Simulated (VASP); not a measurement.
# WS2 in VASP: settings compared, part 2 of 2

VASP 6.6.1. The steps go on from the part before.

**4. Single point, PBEsol+D3(BJ)+U**

This run uses another cell than the first one.

File INCAR:

```
SYSTEM = WS2
ALGO = Normal
EDIFF = 1E-6
ENCUT = 500
GGA = PS
GGA_COMPAT = .FALSE.
ISIF = 2
ISMEAR = 0
IVDW = 12
LASPH = .TRUE.
LCHARG = .TRUE.
LDAU = .TRUE.
LDAUJ = 0 0
LDAUL = 2 -1
LDAUPRINT = 1
LDAUTYPE = 2
LDAUU = 6 0
LELF = .TRUE.
LMAXMIX = 4
LREAL = .FALSE.
LVHAR = .TRUE.
LWAVE = .FALSE.
NBANDS = 20
NELM = 200
PREC = Accurate
SIGMA = 0.05
```

File KPOINTS:

```
k-points
0
G
  12 12 2
  0 0 0
```

File POSCAR:

```
WS2
1.0
    3.1761078243      0.0000000000      0.0000000000
   -1.5880539122      2.7505900610      0.0000000000
    0.0000000000      0.0000000000     17.2203925926
W S
1 2
Direct
    0.3346225338      0.6692450676      0.0000000000
    0.6629703689      0.3259407377      0.9071511715
    0.6629703689      0.3259407377      0.0928488285
```

Potentials or basis: VASP PAW PBE potentials, release 64 (W_sv, S).

Started as:

```bash
cat potpaw_PBE.64/W_sv/POTCAR potpaw_PBE.64/S/POTCAR > POTCAR
mpirun -np 1 vasp_std > vasp.out
```

OUTCAR:

```text
SYSTEM = WS2
   EDIFF = 1E-6
   ENCUT = 500
   GGA = PS
   ISIF = 2
   ISMEAR = 0
   IVDW = 12
   LASPH = .TRUE.
   LREAL = .FALSE.
   NELM = 200
   PREC = Accurate
 IVDW          = 12

 ion  position               nearest neighbor table
   1  0.335  0.669  0.000-   2 2.41   3 2.41   2 2.44   3 2.44   2 2.44   3 2.44
   2  0.663  0.326  0.907-   1 2.41   1 2.44   1 2.44
   3  0.663  0.326  0.093-   1 2.41   1 2.44   1 2.44

  LATTYP: Found a hexagonal cell.
 ALAT       =     3.1761078243
 C/A-ratio  =     5.4218538996

  Lattice vectors:

 A1 = (   3.1761078243,   0.0000000000,   0.0000000000)
 A2 = (  -1.5880539122,   2.7505900610,   0.0000000000)
 A3 = (   0.0000000000,   0.0000000000,  17.2203925926)

Analysis of symmetry for initial positions (statically):
=====================================================================
 Subroutine PRICEL returns:
 Original cell was already a primitive cell.

 Routine SETGRP: Setting up the symmetry group for a
 hexagonal supercell.

 Subroutine GETGRP returns: Found  4 space group operations
 (whereof  4 operations were pure point group operations)
 out of a pool of 24 trial point group operations.

The static configuration has the point symmetry C_2v.

Analysis of symmetry for dynamics (positions and initial velocities):
=====================================================================
 Subroutine PRICEL returns:
[... 178 lines left out ...]
  o =  0.3103  v =  0.0000  0.0000  0.0000  0.0000  0.0000 -0.0000 -1.0000  0.0000  0.0000  0.0000      0.0000  0.0000  0.0000  0.0000  0.0000  0.0000  0.0000  0.0000  0.0000  0.0000
  o =  0.3180  v =  0.0000  0.0000  0.0000  0.0000  0.0000 -1.0000  0.0000  0.0000 -0.0000  0.0000      0.0000  0.0000  0.0000  0.0000  0.0000  0.0000  0.0000  0.0000  0.0000  0.0000
  o =  0.3180  v = -1.0000  0.0000  0.0000 -0.0000  0.0000  0.0000  0.0000  0.0000  0.0000  0.0000      0.0000  0.0000  0.0000  0.0000  0.0000  0.0000  0.0000  0.0000  0.0000  0.0000
  o =  0.3277  v =  0.0000  0.0000  0.0000  0.0000  0.0000  0.0000  0.0000  0.0133 -0.0000  0.9999      0.0000  0.0000  0.0000  0.0000  0.0000  0.0000  0.0000  0.0000  0.0000  0.0000
  o =  0.3277  v =  0.0000  0.0000  0.0133 -0.0000  0.9999  0.0000  0.0000  0.0000  0.0000  0.0000      0.0000  0.0000  0.0000  0.0000  0.0000  0.0000  0.0000  0.0000  0.0000  0.0000
  o =  0.3571  v = -0.0000 -0.0000 -0.9999  0.0000  0.0133  0.0000  0.0000  0.0000  0.0000  0.0000      0.0000  0.0000  0.0000  0.0000  0.0000  0.0000  0.0000  0.0000  0.0000  0.0000
  o =  0.3571  v =  0.0000  0.0000  0.0000  0.0000  0.0000 -0.0000 -0.0000 -0.9999  0.0000  0.0133      0.0000  0.0000  0.0000  0.0000  0.0000  0.0000  0.0000  0.0000  0.0000  0.0000

 number of electron      26.0000002 magnetization

 Free energy of the ion-electron system (eV)
  ---------------------------------------------------
  ext. energy  EPLUGINS =         0.00000000
  ---------------------------------------------------
  free energy    TOTEN  =       -18.55262551 eV

  energy without entropy =      -18.55262551  energy(sigma->0) =      -18.55262551

 E-fermi :  -0.7007     XC(G=0):  -4.5249

 val. band max:       -1.1192781552   @ k =   0.3333   0.3333   0.0000
 cond. band min:       0.6612674261   @ k =   0.3333   0.3333   0.5000
 fundamental gap:      1.7805455813
 Fermi energy:        -0.7007027332

 k-point     1 :       0.0000    0.0000    0.0000
  band No.  band energies     occupation
      1     -76.1649      2.00000
      2     -40.3239      2.00000
      3     -40.1894      2.00000
      4     -40.1878      2.00000
      5     -16.0193      2.00000
      6     -14.4127      2.00000
[... 541 lines left out ...]
     19       6.2321      0.00000
     20       6.4171      0.00000

 [... further k-points ...]

------------------------ aborting loop because EDIFF is reached ----------------------------------------

 Edisp (eV)   -0.73129

 E8    (eV) :    -0.4917

  FORCE on cell =-STRESS in cart. coord.  units (eV):
  Direction    XX          YY          ZZ          XY          YZ          ZX
  --------------------------------------------------------------------------------------
  -------------------------------------------------------------------------------------
  Total      -1.08841    -0.74580    -0.93734     0.00000     0.00000     0.00000
  in kB     -11.59144    -7.94276    -9.98264     0.00000     0.00000     0.00000
  external pressure =       -9.84 kB  Pullay stress =        0.00 kB

 VOLUME and BASIS-vectors are now :
 -----------------------------------------------------------------------------
  energy-cutoff  :      500.00
  volume of cell :      150.44
      direct lattice vectors                 reciprocal lattice vectors
     3.176107824  0.000000000  0.000000000     0.314850772  0.181779178  0.000000000
    -1.588053912  2.750590061  0.000000000     0.000000000  0.363558356  0.000000000
     0.000000000  0.000000000 17.220392593     0.000000000  0.000000000  0.058070685

 POSITION                                       TOTAL-FORCE (eV/Angst)
 -----------------------------------------------------------------------------------
     -0.00000      1.84082      0.00000         0.000000     -0.539658      0.000000
      1.58805      0.89653     15.62150        -0.000000      0.269829      0.279788
      1.58805      0.89653      1.59889        -0.000000      0.269829     -0.279788
 -----------------------------------------------------------------------------------
    total drift:                               -0.000001      0.000452     -0.000000

  FREE ENERGIE OF THE ION-ELECTRON SYSTEM (eV)
  ---------------------------------------------------
  free  energy   TOTEN  =       -19.2839150849 eV

  energy  without entropy=      -19.2839150849  energy(sigma->0) =      -19.28391508
```

OSZICAR:

```text
N       E                     dE             d eps       ncg     rms          rms(c)
DAV:   1     0.177012981093E+03    0.17701E+03   -0.13570E+04  4136   0.105E+03
DAV:   2    -0.713653954262E+01   -0.18415E+03   -0.17922E+03  4508   0.251E+02
DAV:   3    -0.201815209857E+02   -0.13045E+02   -0.12958E+02  4612   0.653E+01
[... 13 lines left out ...]
DAV:  17    -0.185525751239E+02   -0.17818E-04   -0.55295E-06  4192   0.768E-03    0.204E-03
DAV:  18    -0.185526001785E+02   -0.25055E-04   -0.68990E-07  3540   0.326E-03    0.269E-03
DAV:  19    -0.185526196078E+02   -0.19429E-04   -0.10038E-06  3288   0.283E-03    0.399E-04
DAV:  20    -0.185526246738E+02   -0.50660E-05   -0.26051E-07  3512   0.132E-03    0.186E-04
DAV:  21    -0.185526255147E+02   -0.84088E-06   -0.30023E-08  2780   0.542E-04
   1 F= -.19283915E+02 E0= -.19283915E+02  d E =-.143216E-33
```

Run time: 7.8 min. Hardware: 1 thread of Oxide Virtual Turin-like, shared host; peak memory 0.37 GiB.

Results:

```
Free energy                : -19.2839 eV
Largest force              : 0.540 eV/Å
Band gap on the k mesh     : 1.78 eV
Dispersion energy per atom : -0.244 eV
```

Forces in eV/Å, atoms in the order of the input:
```
W    0.000 -0.540  0.000
S    0.000  0.270  0.280
S    0.000  0.270 -0.280
```

Levels at points of the mesh, in eV from the valence-band top:
```csv
k point,band 10,band 11,band 12,band 13,band 14,band 15,band 16,band 17
"(0.00, 0.00, 0.00)",-2.39,-1.57,-1.31,-0.25,2.77,2.83,2.98,3.03
"(0.50, 0.00, 0.00)",-3.29,-2.27,-1.38,-1.08,3.01,3.24,3.85,4.70
"(0.00, 0.50, 0.00)",-3.21,-2.35,-1.33,-1.20,3.02,3.25,3.98,4.67
"(0.00, 0.00, 0.50)",-2.39,-1.57,-1.31,-0.25,2.77,2.83,2.98,3.03
"(0.50, 0.00, 0.50)",-3.29,-2.27,-1.38,-1.08,3.01,3.24,3.85,4.70
"(0.00, 0.50, 0.50)",-3.21,-2.35,-1.33,-1.20,3.02,3.25,3.98,4.67
```

Eigenvalues of the final occupation matrices:
```tsv
site	spin	trace	eigenvalues
site 1 d	1	1.61	0.30 0.31 0.32 0.33 0.36
site 1 d	2	1.61	0.30 0.31 0.32 0.33 0.36
```

Caveat: there is no dipole correction, which matters where the two faces differ; the PAW data sets were made with another functional, which shifts forces and pressure a little; spin-orbit coupling is left out, which moves the levels of the heavy elements.

**5. The runs side by side**

```csv
level,U,cell,gap on the mesh (eV),largest force (eV/Å)
PBEsol+D3(BJ),-,"a = 3.202, b = 3.202, c = 17.361 Å, angles 90.0, 90.0, 120.0°, 3 atoms, atomic positions A",1.79,1.31
PBEsol+D3(BJ),-,"a = 3.202, b = 3.202, c = 17.361 Å, angles 90.0, 90.0, 120.0°, 3 atoms, atomic positions B",1.82,1.30
PBEsol+D3(BJ)+U,W d U = 6.0 eV,"a = 3.176, b = 3.176, c = 17.220 Å, angles 90.0, 90.0, 120.0°, 3 atoms, atomic positions C",1.78,0.54
```

Alike in all rows: task single point; potentials or basis VASP PAW PBE potentials, release 64 (W_sv, S); no spin polarisation; k mesh 12 × 12 × 2; cutoff (eV) 500; smearing gaussian 0.05 eV.

Caveats: there is no dipole correction, which matters where the two faces differ; the PAW data sets were made with another functional, which shifts forces and pressure a little; spin-orbit coupling is left out, which moves the levels of the heavy elements.

Absolute energies hang on the potentials; compare differences alone.
